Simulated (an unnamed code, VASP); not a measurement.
**One calculation of Sn3PbO4, two programs**

File INCAR:

```
PREC = Accurate
ENCUT = 520
EDIFF = 1E-6
ISMEAR = 0
SIGMA = 0.1
LREAL = F
LASPH = T
NELM = 60
ALGO = Normal
ISIF = 2
LWAVE = F
LCHARG = F
GGA = PE
NBANDS = 50
```

Contents of KPOINTS:

```
Automatic mesh
0
Gamma
  4 4 2
```

POSCAR

```
Sn3PbO4
1.0
    3.9023167200      0.0000000000      0.0000000000
    0.0000000000      3.9023167200      0.0000000000
    0.0000000000      0.0000000000      9.9459454700
Sn Pb O
3 1 4
Direct
    0.5000000000      0.5000000000      0.1184500000
    0.5000000000      0.5000000000      0.6184500000
    0.0000000000      0.0000000000      0.8815500000
    0.0000000000      0.0000000000      0.3815500000
    0.0000000000      0.5000000000      0.0000000000
    0.0000000000      0.5000000000      0.5000000000
    0.5000000000      0.0000000000      0.0000000000
    0.5000000000      0.0000000000      0.5000000000
```

Input for the unnamed code:

```yaml
crystal:
  lattice:
    - [3.90231672, 0.0, 0.0]
    - [0.0, 3.90231672, 0.0]
    - [0.0, 0.0, 9.94594547]
  atoms:
    - { symbol: Sn, position: [0.5, 0.5, 0.11845] }
    - { symbol: Sn, position: [0.5, 0.5, 0.61845] }
    - { symbol: Sn, position: [0.0, 0.0, 0.88155] }
    - { symbol: Pb, position: [0.0, 0.0, 0.38155] }
    - { symbol: O, position: [0.0, 0.5, 0.0] }
    - { symbol: O, position: [0.0, 0.5, 0.5] }
    - { symbol: O, position: [0.5, 0.0, 0.0] }
    - { symbol: O, position: [0.5, 0.0, 0.5] }
basis:
  ecutwfc: 420
kpoints:
  mp_grid: { grid: [4, 4, 2] }
hamiltonian:
  xc: pbe
scf:
  occupations: { method: gaussian, width: 0.1 }
  lower_state_search: "off"
output:
  forces: true
  stress: true
  eigenvalues: true
```

Alike in both runs: task single point; functional PBE; k mesh 4 × 4 × 2; occupations gaussian, width 0.1 eV; no spin polarisation.

|  | VASP | unnamed code |
| --- | --- | --- |
| version | VASP 6.6.1 | unnamed code |
| potentials or method | VASP PAW PBE potentials, release 64 (Sn_d, Pb_d, O) | scalar-relativistic, plane waves, PAW |
| plane-wave cutoff (eV) | 520 | 420 |
| valence electrons in the cell | 80 | 80 |

|  | VASP | unnamed code | unnamed code less VASP |
| --- | --- | --- | --- |
| gap on the k mesh at the Fermi level (eV) | 0.53 | 0.52 | -0.009 |
| least direct gap on the mesh (eV) | 1.82 | 1.86 | +0.038 |
| pressure (GPa) | 0.7 | 0.6 | -0.12 |
| traceless stress, the component that is largest in VASP (GPa) | -0.12 | -0.13 | -0.011 |
| rms of the force components (eV/Å) | 0.395 | 0.401 | +0.0060 |

Atom by atom the forces differ by 0.026 eV/Å (rms over components).

Spin-orbit coupling is off throughout.

Run times:

|  | unnamed code | VASP |
| --- | --- | --- |
| wall time | 13 s | not given |
| run on | 1 thread | 1 core |
| processor | Intel Xeon at 2.5 GHz (Skylake/Cascade Lake) | Intel Xeon Platinum 8375C (Ice Lake) |
| launch command | `dft run input.yaml --threads 1 --pin off --max-ram 2560MiB --backend cpu --events-out ev --progress --plain --runs-dir out` | `mpirun -np 1 vasp_std > vasp.out` |

Each time is that of a single run on a shared host, so it is rough. A run may also have computed things that aren't shown. The unnamed code was a development build.
